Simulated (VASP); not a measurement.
A run of VASP 6.6.1 is set up as follows.

Contents of INCAR:

```
  ALGO = Normal
  EDIFF = 1E-6
  ENCUT = 520
  GGA = PE
  ISIF = 2
  ISMEAR = 0
  LASPH = T
  LCHARG = T
  LELF = T
  LREAL = F
  LVHAR = T
  LWAVE = F
  NBANDS = 34
  NELM = 80
  PREC = Accurate
  SIGMA = 0.1
```

KPOINTS

```
k-points
0
Gamma
  4 4 4
```

File POSCAR:

```
CaCu3C2
1.0
   -2.7554729400      2.7554729400      3.0702257700
    2.7554729400     -2.7554729400      3.0702257700
    2.7554729400      2.7554729400     -3.0702257700
Ca Cu C
1 3 2
Direct
    0.0000000000      0.0000000000      0.0000000000
    0.5000000000      0.0000000000      0.5000000000
    0.0000000000      0.5000000000      0.5000000000
    0.5000000000      0.5000000000      0.0000000000
    0.7500000000      0.2500000000      0.5000000000
    0.2500000000      0.7500000000      0.5000000000
```

Potentials or basis: VASP PAW PBE potentials, release 64 (Ca_sv, Cu, C).

The run is started by

```sh
$ cat potpaw_PBE.64/Ca_sv/POTCAR potpaw_PBE.64/Cu/POTCAR potpaw_PBE.64/C/POTCAR > POTCAR
$ mpirun -np 1 vasp_std > vasp.out
```

Task: Predict the pressure.

Result: 36.2 GPa.

Task: Estimate the band gap on the k mesh.

Result: Zero (an odd number of electrons rules out a gap without spin polarisation).

Stress tensor (GPa, compression positive):
```
 -4.00   0.00   0.00
  0.00  -4.00   0.00
  0.00   0.00 116.59
```

Caveat: the k points lie up to 0.38 Å⁻¹ apart, too coarse for converged energies and pressures of a metal.

Cost: the PBE single point behind this (6 atoms in its input) took 63 s (wall time) on one MPI rank of Intel Xeon Platinum 8488C (Sapphire Rapids). The host was shared with other jobs, which can slow a run.
